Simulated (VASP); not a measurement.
PbF2, 3 atoms in the cell. Symmetry: Imm2, No. 44, orthorhombic system. The conventional cell has a = 4.183 Å, b = 4.183 Å, c = 5.916 Å, α = 90.00°, β = 90.00°, γ = 90.00°. Pb (site symmetry mm2) has 8 F at 2.53 to 2.59 Å within 3.3 Å. Within 3.4 Å of F (site symmetry mm2) lie 4 Pb at 2.56 Å and 6 F at 2.91 to 3.01 Å. F (site symmetry mm2) has 4 Pb at 2.53 to 2.59 Å and 6 F at 2.91 to 3.01 Å within 3.3 Å. 

| Quantity | Value |
| --- | --- |
| Program | VASP 6.6.1 |
| Task | single point |
| Functional | PBE |
| Potentials or basis | VASP PAW PBE potentials, release 64 (Pb_d, F) |
| Cutoff | 600 eV |
| k mesh | 4 × 4 × 4 |
| Occupations | gaussian, width 0.1 eV |
| Spin | no spin polarisation |
| Dipole correction | no |
| Further INCAR settings | ALGO = Normal; EDIFF = 1e-06; NBANDS = 21 |

Potentials or basis: VASP PAW PBE potentials, release 64 (Pb_d, F).

Run with:

```console
$ cat potpaw_PBE.64/Pb_d/POTCAR potpaw_PBE.64/F/POTCAR > POTCAR
$ mpirun -np 1 vasp_std > vasp.out
```

Hardware: 1 thread of Intel Xeon 8259CL, on a shared host.

Task: Estimate the wall time of this run.

Result: Run time: 41 s on 1 thread of Intel Xeon 8259CL, with other jobs on the host, peak memory 0.21 GiB. Counts: scf iterations 13, k points 18.
